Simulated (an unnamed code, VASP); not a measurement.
## Two plane-wave programs on KF

```
CELL_PARAMETERS angstrom
0.00000 2.71054 2.91383
2.66310 0.00000 2.91383
2.66310 2.71054 0.00000
ATOMIC_POSITIONS crystal
K 0.00000 0.00000 0.00000
F 0.50000 0.50000 0.50000
```

Change from the starting cell: normal strain along x -0.0175, normal strain along z +0.0750.

Alike in both runs: task single point; functional PBE; k mesh 8 × 8 × 8; occupations gaussian, width 0.05 eV; no spin polarisation.

```csv
,VASP,unnamed code
version,VASP 6.6.1,unnamed code
potentials or method,"VASP PAW PBE potentials, release 64 (K_sv, F)","scalar-relativistic, plane waves, PAW"
plane-wave cutoff (eV),520,520
valence electrons in the cell,16,16
```

|  | VASP | unnamed code | unnamed code less VASP |
| --- | --- | --- | --- |
| gap on the k mesh at the Fermi level (eV) | 5.62 | 5.64 | +0.015 |
| least direct gap on the mesh (eV) | 5.62 | 5.64 | +0.015 |
| pressure (GPa) | -1.0 | -1.0 | +0.01 |
| traceless stress, the component that is largest in VASP (GPa) | -1.56 | -1.48 | +0.074 |

Run times:

|  | VASP | unnamed code |
| --- | --- | --- |
| wall time | not given | 1.6 s |
| run on | 1 core | 1 thread |
| processor | Intel Xeon 6975P-C (Granite Rapids) | Intel Xeon 6975P-C (Granite Rapids) |
| launch command | `mpirun -np 1 vasp_std > vasp.out` | `dft run input.yaml --threads 1 --pin off --max-ram 2048MiB --backend cpu --events-out ev --progress --plain --runs-dir out` |

Each run was timed once on a shared host, so it is rough. A time includes anything else that the run computed. The unnamed code was a development build. These times show the scale of the cost.
